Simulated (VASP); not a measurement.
# B3N2Cl (P4mm) in VASP: further runs

B3N2Cl is run at these levels: PBE; tasks: single point, relaxation of cell and atoms.

Program: VASP 6.6.1. These are calculated values, not measurements. Logs are shortened: lines on timing, memory, paths and dates and some standing lists are left out, and cuts for length are marked.

### 1 The cell of the first run

It takes space group P4mm (No. 99, tetragonal). Conventional cell: a = 3.488 Å, b = 3.488 Å, c = 5.507 Å, α = 90.00°, β = 90.00°, γ = 90.00°. Within 1.8 Å of B (site symmetry 2mm) lie 1 N at 1.36 Å. Within 2.3 Å of B (site symmetry 4mm) lie 4 N at 1.74 Å and 4 B at 2.21 Å. Within 1.8 Å of N (site symmetry 2mm) lie 3 B at 1.36 to 1.74 Å. Cl (site symmetry 4mm) has 4 B at 2.02 Å within 2.7 Å.

The cell was generated, and may not be a known phase.

### 2 Single point, PBE

INCAR

```
PREC = Accurate
ENCUT = 520
EDIFF = 1E-6
ISMEAR = 0
SIGMA = 0.1
LREAL = False
LASPH = True
NELM = 80
ALGO = Normal
ISIF = 2
LWAVE = False
LCHARG = False
GGA = PE
NBANDS = 22
```

KPOINTS

```
Automatic mesh
0
Gamma
  6 6 4
```

POSCAR

```
B3N2Cl
1.0
    3.4883427403      0.0000000000      0.0000000000
    0.0000000000      3.4883427403      0.0000000000
    0.0000000000      0.0000000000      5.5067777689
B N Cl
3 2 1
Direct
    0.0000000000      0.5000000000      0.8637122120
    0.5000000000      0.0000000000      0.8637122120
    0.0000000000      0.0000000000      0.6171924828
    0.0000000000      0.5000000000      0.6166436295
    0.5000000000      0.0000000000      0.6166436295
    0.5000000000      0.5000000000      0.0476746845
```

Potentials or basis: VASP PAW PBE potentials, release 64 (B, N, Cl).

Launch:

```
$ cat potpaw_PBE.64/B/POTCAR potpaw_PBE.64/N/POTCAR potpaw_PBE.64/Cl/POTCAR > POTCAR
$ mpirun -np 1 vasp_std > vasp.out
```

OUTCAR:

```text
PREC = Accurate
   ENCUT = 520
   EDIFF = 1E-6
   ISMEAR = 0
   LREAL = False
   LASPH = True
   NELM = 80
   ISIF = 2
   GGA = PE

 ion  position               nearest neighbor table
   1  0.000  0.500  0.864-   4 1.36   6 2.02   6 2.02
   2  0.500  0.000  0.864-   5 1.36   6 2.02   6 2.02
   3  0.000  0.000  0.617-   4 1.74   5 1.74   4 1.74   5 1.74
   4  0.000  0.500  0.617-   1 1.36   3 1.74   3 1.74
   5  0.500  0.000  0.617-   2 1.36   3 1.74   3 1.74
   6  0.500  0.500  0.048-   1 2.02   2 2.02   2 2.02   1 2.02

  LATTYP: Found a simple tetragonal cell.
 ALAT       =     3.4883427403
 C/A-ratio  =     1.5786229103

  Lattice vectors:

 A1 = (   3.4883427403,   0.0000000000,   0.0000000000)
 A2 = (   0.0000000000,   3.4883427403,   0.0000000000)
 A3 = (   0.0000000000,   0.0000000000,   5.5067777689)

Analysis of symmetry for initial positions (statically):
=====================================================================
 Subroutine PRICEL returns:
 Original cell was already a primitive cell.

 Routine SETGRP: Setting up the symmetry group for a
 simple tetragonal supercell.

 Subroutine GETGRP returns: Found  8 space group operations
 (whereof  8 operations were pure point group operations)
 out of a pool of 16 trial point group operations.

The static configuration has the point symmetry C_4v.

Analysis of symmetry for dynamics (positions and initial velocities):
=====================================================================
 Subroutine PRICEL returns:
 Original cell was already a primitive cell.

 Routine SETGRP: Setting up the symmetry group for a
 simple tetragonal supercell.

 Subroutine GETGRP returns: Found  8 space group operations
 (whereof  8 operations were pure point group operations)
 out of a pool of 16 trial point group operations.

The dynamic configuration has the point symmetry C_4v.

 Subroutine INISYM returns: Found  8 space group operations
 (whereof  8 operations are pure point group operations),
 and found     1 'primitive' translations

----------------------------------------------------------------------------------------

                                     Primitive cell

  volume of cell :      67.0094

  direct lattice vectors                    reciprocal lattice vectors
     3.488342740  0.000000000  0.000000000     0.286669079  0.000000000  0.000000000
     0.000000000  3.488342740  0.000000000     0.000000000  0.286669079  0.000000000
     0.000000000  0.000000000  5.506777769     0.000000000  0.000000000  0.181594399

  length of vectors
     3.488342740  3.488342740  5.506777769     0.286669079  0.286669079  0.181594399

  position of ions in fractional coordinates (direct lattice)
     0.000000000  0.500000000  0.863712212
     0.500000000  0.000000000  0.863712212
     0.000000000  0.000000000  0.617192483
     0.000000000  0.500000000  0.616643629
     0.500000000  0.000000000  0.616643629
     0.500000000  0.500000000  0.047674685

  ion indices of the primitive-cell ions
   primitive index   ion index
                 1           1
                 2           2
                 3           3
                 4           4
                 5           5
                 6           6

----------------------------------------------------------------------------------------

 KPOINTS: Automatic mesh

Automatic generation of k-mesh.
 Grid dimensions read from file:
 generate k-points for:    6    6    4

 Generating k-lattice:

  Cartesian coordinates                     Fractional coordinates (reciprocal lattice)
     0.047778180  0.000000000  0.000000000     0.166666667  0.000000000  0.000000000
     0.000000000  0.047778180  0.000000000     0.000000000  0.166666667  0.000000000
     0.000000000  0.000000000  0.045398600     0.000000000  0.000000000  0.250000000

  Length of vectors
     0.047778180  0.047778180  0.045398600

  Shift w.r.t. Gamma in fractional coordinates (k-lattice)
     0.000000000  0.000000000  0.000000000

 Subroutine IBZKPT returns following result:
 ===========================================

 Found     30 irreducible k-points:

 Following reciprocal coordinates:
            Coordinates               Weight
  0.000000  0.000000  0.000000      1.000000
  0.166667  0.000000  0.000000      4.000000
  0.333333  0.000000  0.000000      4.000000
  0.500000  0.000000  0.000000      2.000000
  0.166667  0.166667  0.000000      4.000000
  0.333333  0.166667  0.000000      8.000000
[... 16 lines left out ...]
  0.333333  0.000000  0.500000      4.000000
  0.500000  0.000000  0.500000      2.000000
 [... further k-points ...]
   k-points           NKPTS =     30   k-points in BZ     NKDIM =     30   number of bands    NBANDS=     22
   number of dos      NEDOS =    301   number of ions     NIONS =      6
   total plane-waves  NPLWV =  32928
   dimension x,y,z NGX =    28 NGY =   28 NGZ =   42
   dimension x,y,z NGXF=    56 NGYF=   56 NGZF=   84
   ions per type =               3   2   1
   NGX,Y,Z   is equivalent  to a cutoff of  13.34, 13.34, 12.68 a.u.
   NGXF,Y,Z  is equivalent  to a cutoff of  26.69, 26.69, 25.36 a.u.
 SYSTEM =  unknown system
   PREC   = accura    normal or accurate (medium, high low for compatibility)
   ISTART =      0    job   : 0-new  1-cont  2-samecut
   ICHARG =      2    charge: 1-file 2-atom 10-const
   ISPIN  =      1    spin polarized calculation?
   LNONCOLLINEAR =      F non collinear calculations
   LSORBIT =      F    spin-orbit coupling
   LASPH  =      T    aspherical Exc in radial PAW
   ENCUT  =  520.0 eV  38.22 Ry    6.18 a.u.   6.49  6.49 10.24*2*pi/ulx,y,z
   NELM   =     80;   NELMIN=  2; NELMDL= -5     # of ELM steps
   EDIFF  = 0.1E-05   stopping-criterion for ELM
   LREAL  =      F    real-space projection
   EDIFFG = 0.1E-04   stopping-criterion for IOM
   NSW    =      0    number of steps for IOM
   IBRION =     -1    ionic relax: 0-MD 1-quasi-New 2-CG
   NFREE  =      0    steps in history (QN), initial steepest desc. (CG)
   ISIF   =      2    stress and relaxation
   ISYM   =      2    0-nonsym 1-usesym 2-fastsym
   POTIM  = 0.5000    time-step for ionic-motion
   TEBEG  =    0.0;   TEEND  =   0.0 temperature during run
   PSTRESS=    0.0 pullay stress
   NELECT =      26.0000    total number of electrons
   NUPDOWN=      -1.0000    fix difference up-down
   EMIN   =  10.00;   EMAX   =-10.00  energy-range for DOS
   EFERMI =   0.00;   METHOD = LEGACY
   ISMEAR =     0;   SIGMA  =   0.10  broadening in eV -4-tet -1-fermi 0-gaus
   EFERMI_NEDOS =   21; number of points for ismear=-14 and -15
   IALGO  =     38    algorithm
   IMIX   =      4    mixing-type and parameters
     AMIX     =   0.40;   BMIX     =  1.00
     AMIX_MAG =   1.60;   BMIX_MAG =  1.00
  volume/ion in A,a.u.               =      11.17        75.37
  Fermi-wavevector in a.u.,A,eV,Ry     =   1.194045  2.256418 19.398415  1.425743
  Thomas-Fermi vector in A             =   2.330045
   LORBIT       =      0    0 simple, 1 ext, 2 COOP (PROOUT), +10 PAW based schemes
   GGA     = PE    functional components
   LHFCALC =     F    Hartree Fock is set to
   AEXX    =    0.0000 exact exchange contribution
   IVDW    =     0    specifies the selected vdW correction
   LEPSILON=     F    determine dielectric tensor
   LRPA    =     F    only Hartree local field effects (RPA)
 non-spin polarized calculation
 Gauss-broadening in eV      SIGMA  =   0.10
  energy-cutoff  :      520.00
  volume of cell :       67.01
 maximum number of plane-waves:      1844
 NGX is ok and might be reduce to    28

 number of electron      25.9999999 magnetization

 Free energy of the ion-electron system (eV)
  ---------------------------------------------------
  ext. energy  EPLUGINS =         0.00000000
  ---------------------------------------------------
  free energy    TOTEN  =       -31.65950434 eV

  energy without entropy =      -31.65222927  energy(sigma->0) =      -31.65586680

 E-fermi :   4.7212     XC(G=0):  -9.9022

 val. band max:        4.6462967323   @ k =   0.3333   0.3333   0.5000
 cond. band min:       4.7943613102   @ k =   0.5000   0.3333   0.0000
 fundamental gap:      0.1480645779
 Fermi energy:         4.7211776392

 k-point     1 :       0.0000    0.0000    0.0000
  band No.  band energies     occupation
      1     -15.7626      2.00000
      2     -13.4765      2.00000
      3      -9.6974      2.00000
      4      -4.4677      2.00000
      5      -4.3120      2.00000
      6      -4.3120      2.00000
[... 14 lines left out ...]
     21      11.2424      0.00000
     22      14.1763      0.00000

 k-point     2 :       0.1667    0.0000    0.0000
  band No.  band energies     occupation
      1     -15.6213      2.00000
      2     -13.3430      2.00000
      3     -10.1601      2.00000
      4      -4.7555      2.00000
      5      -4.2170      2.00000
      6      -4.1220      2.00000
[... 14 lines left out ...]
     21      11.5704      0.00000
     22      14.2338      0.00000

 k-point     3 :       0.3333    0.0000    0.0000
  band No.  band energies     occupation
      1     -15.2946      2.00000
      2     -12.9670      2.00000
      3     -11.1627      2.00000
      4      -5.5815      2.00000
      5      -3.7417      2.00000
      6      -3.6267      2.00000
[... 14 lines left out ...]
     21      12.3342      0.00000
     22      13.7076      0.00000
[... 476 lines left out ...]
 k-point    23 :       0.3333    0.0000    0.5000
  band No.  band energies     occupation
      1     -15.2646      2.00000
      2     -13.0227      2.00000
      3     -11.1712      2.00000
      4      -5.6817      2.00000
      5      -3.5942      2.00000
      6      -3.3072      2.00000
[... 14 lines left out ...]
     21      12.4171      0.00000
     22      13.4254      0.00000

 k-point    24 :       0.5000    0.0000    0.5000
  band No.  band energies     occupation
      1     -15.0813      2.00000
      2     -12.5327      2.00000
      3     -11.9546      2.00000
      4      -6.1159      2.00000
      5      -3.2082      2.00000
      6      -3.0352      2.00000
[... 14 lines left out ...]
     21      11.6214      0.00000
     22      12.0009      0.00000

 [... further k-points ...]

------------------------ aborting loop because EDIFF is reached ----------------------------------------

  FORCE on cell =-STRESS in cart. coord.  units (eV):
  Direction    XX          YY          ZZ          XY          YZ          ZX
  --------------------------------------------------------------------------------------
  -------------------------------------------------------------------------------------
  Total        0.0564943      0.0564943      0.0046046      0.0000000      0.0000000      0.0000000
  in kB        1.3507642      1.3507642      0.1100959      0.0000000      0.0000000      0.0000000
  external PRESSURE =       0.9372081 kB  Pullay stress =       0.0000000 kB

 VOLUME and BASIS-vectors are now :
 -----------------------------------------------------------------------------
  energy-cutoff  :      520.00
  volume of cell :       67.01
      direct lattice vectors                 reciprocal lattice vectors
     3.488342740  0.000000000  0.000000000     0.286669079  0.000000000  0.000000000
     0.000000000  3.488342740  0.000000000     0.000000000  0.286669079  0.000000000
     0.000000000  0.000000000  5.506777769     0.000000000  0.000000000  0.181594399

 POSITION                                       TOTAL-FORCE (eV/Angst)
 -----------------------------------------------------------------------------------
      0.00000      1.74417      4.75627         0.000000     -0.000000     -0.011227
      1.74417      0.00000      4.75627         0.000000     -0.000000     -0.011227
      0.00000      0.00000      3.39874         0.000000     -0.000000      0.013039
      0.00000      1.74417      3.39572        -0.000000     -0.000000     -0.016825
      1.74417      0.00000      3.39572         0.000000     -0.000000     -0.016825
      1.74417      1.74417      0.26253         0.000000      0.000000      0.043065
 -----------------------------------------------------------------------------------
    total drift:                                0.000000      0.000000     -0.000583

  FREE ENERGIE OF THE ION-ELECTRON SYSTEM (eV)
  ---------------------------------------------------
  free  energy   TOTEN  =       -31.6595043433 eV

  energy  without entropy=      -31.6522292664  energy(sigma->0) =      -31.65586680
```

It took 21 s on 1 thread of Intel Xeon 6975P-C (Granite Rapids), shared host; peak memory 0.19 GiB.

Results:

```
Free energy            : -31.6595 eV
Pressure               : 0.1 GPa
Largest force          : 0.043 eV/Å
Band gap on the k mesh : zero (bands 13 and 14 overlap by 1.42 eV)
```

Forces in eV/Å, atoms in the order of the input:
```
B    0.000  0.000 -0.011
B    0.000  0.000 -0.011
B    0.000  0.000  0.013
N    0.000  0.000 -0.017
N    0.000  0.000 -0.017
Cl   0.000  0.000  0.043
```

Stress tensor (GPa, compression positive):
```
0.14 0.00 0.00
0.00 0.14 0.00
0.00 0.00 0.01
```

Caveat: this functional lacks dispersion, which binds layers or chains, so the pressure and a relaxed spacing across them are unreliable.

### 3 Single point, PBE, collinear spin, ferromagnetic start

This run uses another cell than the first one, of 11.08 Å³/atom.

INCAR

```
SYSTEM = B3N2Cl
PREC = Accurate ; ENCUT = 520
EDIFF = 1E-6 ; ISMEAR = 0
SIGMA = 0.1 ; LREAL = .False.
LASPH = .True. ; NELM = 150
ALGO = Normal ; ISIF = 2
LWAVE = .False. ; LCHARG = .False.
ISPIN = 2 ; MAGMOM = 0 0 0 1 1 0
LORBIT = 11 ; GGA = PE
NBANDS = 26
```

KPOINTS

```
Automatic mesh
0
Gamma
  4 4 4
  0 0 0
```

POSCAR

```
B3N2Cl
1.0
    3.4975484837      0.0000000000      0.0000000000
    0.0000000000      3.4975484837      0.0000000000
    0.0000000000      0.0000000000      5.4330331321
B N Cl
3 2 1
Direct
    0.0000000000      0.5000000000      0.8652025411
    0.5000000000      0.0000000000      0.8652025411
    0.0000000000      0.0000000000      0.6119419363
    0.0000000000      0.5000000000      0.6168762340
    0.5000000000      0.0000000000      0.6168762340
    0.5000000000      0.5000000000      0.0494793637
```

Potentials or basis: VASP PAW PBE potentials, release 64 (B, N, Cl).

Launch:

```
$ cat potpaw_PBE.64/B/POTCAR potpaw_PBE.64/N/POTCAR potpaw_PBE.64/Cl/POTCAR > POTCAR
$ mpirun -np 1 vasp_std > vasp.out
```

It took 30 s on 1 thread of Intel Xeon 6975P-C (Granite Rapids), shared host; peak memory 0.21 GiB.

The run converged. Its results:

| Item | Value |
| --- | --- |
| Free energy | -31.8517 eV |
| Pressure | 0.2 GPa |
| Largest force | 0.048 eV/Å |
| Band gap on the k mesh | zero (filled and empty bands overlap) |
| Net moment | 0.00 μB per cell |
| Valence electrons inside the program's atomic spheres | B 1.97, 1.49 (each value once); N 3.81; Cl 4.97 |

Forces in eV/Å, atoms in the order of the input:
```
B    0.000  0.000 -0.011
B    0.000  0.000 -0.011
B    0.000  0.000 -0.014
N    0.000  0.000 -0.006
N    0.000  0.000 -0.006
Cl   0.000  0.000  0.048
```

Stress tensor (GPa, compression positive):
```
0.15 0.00 0.00
0.00 0.15 0.00
0.00 0.00 0.27
```

Levels at points of the mesh, in eV from the Fermi level:
Spin up:
```tsv
k point	band 10	band 11	band 12	band 13	band 14	band 15	band 16	band 17
(0.00, 0.00, 0.00)	-3.48	-2.89	-1.74	-0.66	-0.66	1.27	2.47	2.47
(0.50, 0.00, 0.00)	-4.79	-2.07	-1.97	-1.16	0.63	1.60	3.94	4.74
(0.50, 0.50, 0.00)	-4.45	-3.91	-0.94	0.65	1.78	3.36	3.36	6.09
(0.00, 0.00, 0.50)	-3.60	-2.65	-1.54	-0.72	-0.72	1.20	2.73	2.73
(0.50, 0.00, 0.50)	-5.22	-2.19	-1.89	-1.03	0.51	1.50	2.69	5.42
(0.50, 0.50, 0.50)	-4.19	-3.90	-0.94	0.66	2.94	2.94	3.09	5.24
```
Spin down:
| k point | band 9 | band 10 | band 11 | band 12 | band 13 | band 14 | band 15 | band 16 | band 17 | band 18 |
| --- | --- | --- | --- | --- | --- | --- | --- | --- | --- | --- |
| (0.00, 0.00, 0.00) | -5.33 | -3.48 | -2.89 | -1.74 | -0.66 | -0.66 | 1.27 | 2.47 | 2.47 | 4.00 |
| (0.50, 0.00, 0.00) | -5.66 | -4.79 | -2.07 | -1.97 | -1.16 | 0.63 | 1.60 | 3.94 | 4.74 | 4.99 |
| (0.50, 0.50, 0.00) | -4.97 | -4.45 | -3.91 | -0.94 | 0.65 | 1.78 | 3.36 | 3.36 | 6.09 | 6.58 |
| (0.00, 0.00, 0.50) | -6.44 | -3.60 | -2.65 | -1.54 | -0.72 | -0.72 | 1.20 | 2.73 | 2.73 | 4.47 |
| (0.50, 0.00, 0.50) | -5.24 | -5.22 | -2.19 | -1.89 | -1.03 | 0.51 | 1.50 | 2.69 | 5.42 | 5.85 |
| (0.50, 0.50, 0.50) | -4.68 | -4.19 | -3.90 | -0.94 | 0.66 | 2.94 | 2.94 | 3.09 | 5.24 | 6.05 |

Caveat: the k points lie up to 0.45 Å⁻¹ apart, too coarse for converged energies and pressures of a metal; this functional lacks dispersion, which binds layers or chains, so the pressure and a relaxed spacing across them are unreliable.

### 4 Single point, PBE, collinear spin, ferromagnetic start

This run uses another cell than the first one, of 13.54 Å³/atom.

INCAR

```
  ALGO = Normal
  EDIFF = 1E-7
  ENCUT = 520
  GGA = PE
  ISIF = 2
  ISMEAR = 0
  ISPIN = 2
  LASPH = True
  LCHARG = False
  LORBIT = 11
  LREAL = False
  LWAVE = False
  MAGMOM = 0 0 0 1 1 0
  NBANDS = 26
  NELM = 150
  PREC = Accurate
  SIGMA = 0.1
```

KPOINTS

```
k-points
0
Gamma
  4 4 4
```

POSCAR

```
B3N2Cl
1.0
    4.2008935400      0.0000000000      0.0000000000
    0.0000000000      4.2008935400      0.0000000000
    0.0000000000      0.0000000000      4.6026733000
B N Cl
3 2 1
Direct
    0.0000000000      0.5000000000      0.9923302200
    0.5000000000      0.0000000000      0.9923302200
    0.0000000000      0.0000000000      0.5456385600
    0.0000000000      0.5000000000      0.5133426300
    0.5000000000      0.0000000000      0.5133426300
    0.5000000000      0.5000000000      0.0685945900
```

Launch:

```
$ cat potpaw_PBE.64/B/POTCAR potpaw_PBE.64/N/POTCAR potpaw_PBE.64/Cl/POTCAR > POTCAR
$ mpirun -np 1 vasp_std > vasp.out
```

Wall time 80 s (1 thread of Intel Xeon 6975P-C (Granite Rapids), shared host); peak memory 0.24 GiB.

Results (log left out):

```yaml
Free_energy: -22.8422 eV
Pressure: -23.9 GPa
Largest_force: 1.628 eV/Å
Net_moment: 0.17 μB per cell
Site_moments: B -0.01, -0.02 (each value once); N +0.08; Cl -0.00 μB
Valence_electrons_inside_the_program's_atomic_spheres: B 1.38, 1.24 (each value once); N 3.35; Cl 4.96
```

Forces in eV/Å, atoms in the order of the input:
```
B    0.000  0.000 -1.208
B    0.000  0.000 -1.208
B    0.000  0.000 -0.052
N    0.000  0.000  1.628
N    0.000  0.000  1.628
Cl   0.000  0.000 -0.787
```

Stress tensor (GPa, compression positive):
```
-23.03   0.00   0.00
  0.00 -23.03   0.00
  0.00   0.00 -25.55
```

Levels at points of the mesh, in eV from the Fermi level:
Spin up:
```csv
k point,band 11,band 12,band 13,band 14,band 15,band 16
"(0.00, 0.00, 0.00)",-2.25,-2.02,-1.36,0.04,0.04,2.77
"(0.50, 0.00, 0.00)",-1.81,-0.95,-0.46,1.06,1.49,2.24
"(0.50, 0.50, 0.00)",-1.24,-0.23,0.37,1.29,1.95,1.95
"(0.00, 0.00, 0.50)",-1.89,-0.12,-0.12,0.51,1.37,2.29
"(0.50, 0.00, 0.50)",-0.84,-0.41,0.16,0.84,1.01,2.42
"(0.50, 0.50, 0.50)",-0.87,-0.15,0.72,1.93,2.38,2.38
```
Spin down:
| k point | band 10 | band 11 | band 12 | band 13 | band 14 | band 15 | band 16 | band 17 |
| --- | --- | --- | --- | --- | --- | --- | --- | --- |
| (0.00, 0.00, 0.00) | -2.93 | -2.21 | -2.01 | -1.39 | 0.31 | 0.31 | 2.77 | 2.77 |
| (0.50, 0.00, 0.00) | -2.90 | -1.76 | -0.73 | -0.19 | 1.08 | 1.49 | 2.22 | 2.82 |
| (0.50, 0.50, 0.00) | -1.91 | -1.24 | -0.13 | 0.60 | 1.24 | 1.95 | 1.95 | 2.50 |
| (0.00, 0.00, 0.50) | -3.81 | -1.91 | 0.14 | 0.14 | 0.56 | 1.43 | 2.28 | 2.28 |
| (0.50, 0.00, 0.50) | -1.77 | -0.58 | -0.17 | 0.17 | 0.83 | 1.06 | 2.44 | 2.74 |
| (0.50, 0.50, 0.50) | -1.33 | -0.67 | -0.05 | 1.03 | 1.91 | 2.41 | 2.41 | 3.53 |

Caveat: the k points lie up to 0.37 Å⁻¹ apart; forces of over 1 eV/Å act on the atoms, so gaps and moduli don't describe the material at rest.

[end of part 1 of 2]

The gap in the log of VASP goes by the Fermi energy; the results here count the filled bands.